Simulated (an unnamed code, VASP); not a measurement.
**Nb in VASP and in the unnamed code**

```
Nb
1.0
    -1.62489    1.62489    1.62489
     1.62489   -1.62489    1.62489
     1.62489    1.62489   -1.62489
Nb
1
Direct
  0.00000 0.00000 0.00000
```

Alike in both runs: functional LDA; k mesh 16 × 16 × 16; occupations fermi-dirac, width 0.15 eV; no spin polarisation.

The unnamed code relaxed the structure, and its values are those at the end. VASP's run is a single point on that final structure, the one shown.

```csv
,VASP,unnamed code
version,VASP 6.6.1,unnamed code
potentials or method,"VASP PAW LDA potentials, release 64 (Nb_sv), cutoff 520 eV","scalar-relativistic, plane waves, PAW"
valence electrons in the cell,13,13
```

```csv
,VASP,unnamed code,unnamed code less VASP
gap on the k mesh at the Fermi level (eV),none,none,-
pressure (GPa),-0.2,0.0,+0.15
```

LDA's correlation is that of Perdew and Zunger in VASP and of Perdew and Wang (1992) in the unnamed code. A gap of «none» marks a metal or a gap that the smearing closes.

Cost of the runs:

- unnamed code: 3.1 s of wall time on 4 threads of an Arm Neoverse V1, started by `dft run input.yaml --threads 4 --pin off --max-ram 10240MiB --backend cpu --events-out ev --progress --plain --runs-dir out`.

Each run was timed once on a shared host, so it is rough. The unnamed code's time covers its whole relaxation, of 4 steps. The unnamed code was a development build.
